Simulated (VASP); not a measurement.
# TaO4 in VASP: single point with PBE

Aim: the single point of TaO4 with PBE.

All numbers are computed with VASP 6.6.1; they aren't measurements. Logs are shortened: lines on timing, memory, paths and dates and some standing lists are left out, and cuts for length are marked.

**1. The cell of the first run**

The typed cell holds 5 atoms: a = 4.124 Å, b = 4.124 Å, c = 4.124 Å, α = 109.47°, β = 109.47°, γ = 109.47°.

The cell was generated, and may not be a known phase.

**2. Single point, PBE**

INCAR reads:

```
SYSTEM = TaO4
PREC = Accurate
ENCUT = 600
EDIFF = 1E-6
ISMEAR = 0
SIGMA = 0.2
LREAL = .False.
LASPH = .True.
NELM = 120
ALGO = Normal
ISIF = 2
LWAVE = .False.
LCHARG = .False.
GGA = PE
NBANDS = 26
GGA_COMPAT = .False.
```

KPOINTS reads:

```
regular mesh
0
Gamma
  4 4 4
  0 0 0
```

POSCAR reads:

```
TaO4
1.0
   -2.3810694613      2.3810694613      2.3810694613
    2.3810694613     -2.3810694613      2.3810694613
    2.3810694613      2.3810694613     -2.3810694613
Ta O
1 4
Direct
    0.0000000000      0.0000000000      0.0000000000
    0.0000000000      0.0000000000      0.5000661175
    0.5000661175      0.0000000000      0.0000000000
    0.0000000000      0.5000661175      0.0000000000
    0.4999338825      0.4999338825      0.4999338825
```

Potentials or basis: VASP PAW PBE potentials, release 64 (Ta_pv, O).

Started as:

```console
> cat potpaw_PBE.64/Ta_pv/POTCAR potpaw_PBE.64/O/POTCAR > POTCAR
> mpirun -np 1 vasp_std > vasp.out
```

OUTCAR:

```text
SYSTEM = TaO4
   PREC = Accurate
   ENCUT = 600
   EDIFF = 1E-6
   ISMEAR = 0
   LREAL = .False.
   LASPH = .True.
   NELM = 120
   ISIF = 2
   GGA = PE

 ion  position               nearest neighbor table
   1  0.000  0.000  0.000-   2 2.06   3 2.06   4 2.06   5 2.06   4 2.06   2 2.06   3 2.06   5 2.06

   2  0.000  0.000  0.500-   1 2.06   1 2.06
   3  0.500  0.000  0.000-   1 2.06   1 2.06
   4  0.000  0.500  0.000-   1 2.06   1 2.06
   5  0.500  0.500  0.500-   1 2.06   1 2.06

  LATTYP: Found a body centered cubic cell.
 ALAT       =     4.7621389226

  Lattice vectors:

 A1 = (  -2.3810694613,   2.3810694613,   2.3810694613)
 A2 = (   2.3810694613,  -2.3810694613,   2.3810694613)
 A3 = (   2.3810694613,   2.3810694613,  -2.3810694613)

Analysis of symmetry for initial positions (statically):
=====================================================================
 Subroutine PRICEL returns:
 Original cell was already a primitive cell.

 Routine SETGRP: Setting up the symmetry group for a
 body centered cubic supercell.

 Subroutine GETGRP returns: Found 24 space group operations
 (whereof 24 operations were pure point group operations)
 out of a pool of 48 trial point group operations.

The static configuration has the point symmetry T_d .

Analysis of symmetry for dynamics (positions and initial velocities):
=====================================================================
 Subroutine PRICEL returns:
 Original cell was already a primitive cell.

 Routine SETGRP: Setting up the symmetry group for a
 body centered cubic supercell.

 Subroutine GETGRP returns: Found 24 space group operations
 (whereof 24 operations were pure point group operations)
 out of a pool of 48 trial point group operations.

The dynamic configuration has the point symmetry T_d .

 Subroutine INISYM returns: Found 24 space group operations
 (whereof 24 operations are pure point group operations),
 and found     1 'primitive' translations

----------------------------------------------------------------------------------------

                                     Primitive cell

  volume of cell :      53.9978

  direct lattice vectors                    reciprocal lattice vectors
    -2.381069461  2.381069461  2.381069461     0.000000000  0.209989674  0.209989674
     2.381069461 -2.381069461  2.381069461     0.209989674  0.000000000  0.209989674
     2.381069461  2.381069461 -2.381069461     0.209989674  0.209989674  0.000000000

[... 73 lines left out ...]
   LREAL  =      F    real-space projection
   EDIFFG = 0.1E-04   stopping-criterion for IOM
   NSW    =      0    number of steps for IOM
   IBRION =     -1    ionic relax: 0-MD 1-quasi-New 2-CG
   NFREE  =      0    steps in history (QN), initial steepest desc. (CG)
   ISIF   =      2    stress and relaxation
   ISYM   =      2    0-nonsym 1-usesym 2-fastsym
   POTIM  = 0.5000    time-step for ionic-motion
   TEBEG  =    0.0;   TEEND  =   0.0 temperature during run
   PSTRESS=    0.0 pullay stress
   NELECT =      35.0000    total number of electrons
   NUPDOWN=      -1.0000    fix difference up-down
   EMIN   =  10.00;   EMAX   =-10.00  energy-range for DOS
   EFERMI =   0.00;   METHOD = LEGACY
   ISMEAR =     0;   SIGMA  =   0.20  broadening in eV -4-tet -1-fermi 0-gaus
   EFERMI_NEDOS =   21; number of points for ismear=-14 and -15
   IALGO  =     38    algorithm
   IMIX   =      4    mixing-type and parameters
     AMIX     =   0.40;   BMIX     =  1.00
     AMIX_MAG =   1.60;   BMIX_MAG =  1.00
  volume/ion in A,a.u.               =      10.80        72.88
  Fermi-wavevector in a.u.,A,eV,Ry     =   1.416790  2.677345 27.310887  2.007294
  Thomas-Fermi vector in A             =   2.538088
   LORBIT       =      0    0 simple, 1 ext, 2 COOP (PROOUT), +10 PAW based schemes
   GGA     = PE    functional components
   LHFCALC =     F    Hartree Fock is set to
   AEXX    =    0.0000 exact exchange contribution
   IVDW    =     0    specifies the selected vdW correction
   LEPSILON=     F    determine dielectric tensor
   LRPA    =     F    only Hartree local field effects (RPA)
 non-spin polarized calculation
 Gauss-broadening in eV      SIGMA  =   0.20
  energy-cutoff  :      600.00
  volume of cell :       54.00
 maximum number of plane-waves:      1865
 NGX is ok and might be reduce to    36

 number of electron      35.0000004 magnetization

 Free energy of the ion-electron system (eV)
  ---------------------------------------------------
  ext. energy  EPLUGINS =         0.00000000
  ---------------------------------------------------
  free energy    TOTEN  =       -37.62320212 eV

  energy without entropy =      -37.54601214  energy(sigma->0) =      -37.58460713

 E-fermi :   2.1555     XC(G=0): -11.1598

 val. band max:        2.0166091627   @ k =  -0.2500   0.2500   0.2500
 cond. band min:       2.2337752799   @ k =   0.2500   0.2500   0.0000
 fundamental gap:      0.2171661173
 Fermi energy:         2.1555047181

 k-point     1 :       0.0000    0.0000    0.0000
  band No.  band energies     occupation
      1     -32.6699      2.00000
      2     -32.6699      2.00000
      3     -32.6699      2.00000
      4     -17.1070      2.00000
      5     -14.8042      2.00000
      6     -14.8042      2.00000
[... 221 lines left out ...]
     25      15.2163      0.00000
     26      17.3322      0.00000

------------------------ aborting loop because EDIFF is reached ----------------------------------------

  FORCE on cell =-STRESS in cart. coord.  units (eV):
  Direction    XX          YY          ZZ          XY          YZ          ZX
  --------------------------------------------------------------------------------------
  -------------------------------------------------------------------------------------
  Total        0.1169670      0.1169670      0.1169670     -0.0000000     -0.0000000     -0.0000000
  in kB        3.4705459      3.4705459      3.4705459     -0.0000000     -0.0000000     -0.0000000
  external PRESSURE =       3.4705459 kB  Pullay stress =       0.0000000 kB

 VOLUME and BASIS-vectors are now :
 -----------------------------------------------------------------------------
  energy-cutoff  :      600.00
  volume of cell :       54.00
      direct lattice vectors                 reciprocal lattice vectors
    -2.381069461  2.381069461  2.381069461     0.000000000  0.209989674  0.209989674
     2.381069461 -2.381069461  2.381069461     0.209989674  0.000000000  0.209989674
     2.381069461  2.381069461 -2.381069461     0.209989674  0.209989674  0.000000000

 POSITION                                       TOTAL-FORCE (eV/Angst)
 -----------------------------------------------------------------------------------
      0.00000      0.00000      0.00000         0.000000     -0.000000      0.000000
      1.19069      1.19069     -1.19069        -0.001236     -0.001236      0.001236
     -1.19069      1.19069      1.19069         0.001236     -0.001236     -0.001236
      1.19069     -1.19069      1.19069        -0.001236      0.001236     -0.001236
      1.19038      1.19038      1.19038         0.001236      0.001236      0.001236
 -----------------------------------------------------------------------------------
    total drift:                               -0.000000     -0.000000     -0.000000

  FREE ENERGIE OF THE ION-ELECTRON SYSTEM (eV)
  ---------------------------------------------------
  free  energy   TOTEN  =       -37.6232021150 eV

  energy  without entropy=      -37.5460121383  energy(sigma->0) =      -37.58460713
```

stdout:

```text
POSCAR found type information on POSCAR TaO
 POSCAR found :  2 types and       5 ions
 scaLAPACK will be used
 LDA part: xc-table for (Slater+PW92), standard interpolation
 POSCAR, INCAR and KPOINTS ok, starting setup
 FFT: planning ... GRIDC
 FFT: planning ... GRID_SOFT
 FFT: planning ... GRID
 WAVECAR not read
 entering main loop
```

Wall time 22 s (1 thread of Intel Xeon 8481C, shared host); peak memory 0.2 GiB.

Results:

- Free energy: -37.6232 eV
- Pressure: 0.3 GPa
- Band gap on the k mesh: zero (an odd number of electrons rules out a gap without spin polarisation)

Forces in eV/Å, atoms in the order of the input:
```
Ta   0.000  0.000  0.000
O   -0.001 -0.001  0.001
O    0.001 -0.001 -0.001
O   -0.001  0.001 -0.001
O    0.001  0.001  0.001
```

Levels at points of the mesh, in eV from the Fermi level:
```tsv
k point	band 15	band 16	band 17	band 18	band 19	band 20
(0.00, 0.00, 0.00)	-0.27	-0.27	-0.27	1.11	1.11	1.56
(0.50, 0.00, 0.00)	-2.13	-1.48	-1.18	0.25	0.26	3.89
(0.50, 0.50, 0.50)	-0.54	-0.54	0.64	0.64	0.64	5.23
```

Caveat: the k points lie up to 0.47 Å⁻¹ apart, too coarse for converged energies and pressures of a metal; spin-orbit coupling is left out, which moves the levels of the heavy elements; an odd number of electrons without spin polarisation forces a metal; a magnetic or distorted state may lie lower.

The gap in the log of VASP goes by the Fermi energy; the results here count the filled bands.